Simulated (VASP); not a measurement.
A run of VASP 6.6.1 is set up as follows.

Contents of INCAR:

```
SYSTEM = Sn2O3
ALGO     = Normal         ! electronic algorithm
EDIFF    = 1E-6           ! SCF threshold, eV
ENCUT    = 520            ! plane-wave cutoff, eV
GGA      = PE             ! functional
ISIF     = 2              ! what is computed and relaxed
ISMEAR   = -1             ! smearing method
LASPH    = .True.         ! aspherical terms in the spheres
LCHARG   = .True.         ! write CHGCAR
LELF     = .True.         ! ELF
LREAL    = .False.        ! projectors in reciprocal space
LVHAR    = .True.       
LWAVE    = .False.        ! write WAVECAR
NBANDS   = 57             ! bands
NELM     = 100            ! most SCF steps
PREC     = Accurate       ! precision mode
SIGMA    = 0.06122561905347299 ! smearing width, eV
```

The input KPOINTS:

```
k-points
0
Gamma
  7 7 7
  0 0 0
```

Contents of POSCAR:

```
Sn2O3
1.0
    5.3226862329      0.0000000000      0.0000000000
    0.0000000000      5.3226862329      0.0000000000
    0.0000000000      0.0000000000      5.3226862329
Sn O
4 6
Direct
    0.2500000000      0.2500000000      0.2500000000
    0.7500000000      0.7500000000      0.2500000000
    0.7500000000      0.2500000000      0.7500000000
    0.2500000000      0.7500000000      0.7500000000
    0.5000000000      0.0000000000      0.0000000000
    0.0000000000      0.5000000000      0.0000000000
    0.0000000000      0.0000000000      0.5000000000
    0.5000000000      0.5000000000      0.0000000000
    0.5000000000      0.0000000000      0.5000000000
    0.0000000000      0.5000000000      0.5000000000
```

Potentials or basis: VASP PAW PBE potentials, release 64 (Sn_d, O).

Launch:

```sh
$ cat potpaw_PBE.64/Sn_d/POTCAR potpaw_PBE.64/O/POTCAR > POTCAR
$ mpirun -np 1 vasp_std > vasp.out
```

(1) Predict the pressure.

(2) What does it give for the band gap on the k mesh?

## Answers

(1) -3.7 GPa.

(2) zero (bands 46 and 47 overlap by 0.06 eV).

Caveat: the cell stands under tension; semilocal functionals underestimate gaps, and a narrow one can read as zero; spin-orbit coupling is left out, which moves the levels of the heavy elements.

Timing: the PBE single point behind this (10 atoms in its input) took 2.2 min of wall time on one MPI rank of Intel Xeon Platinum 8559C (Emerald Rapids). The host was shared, so the time is rough.
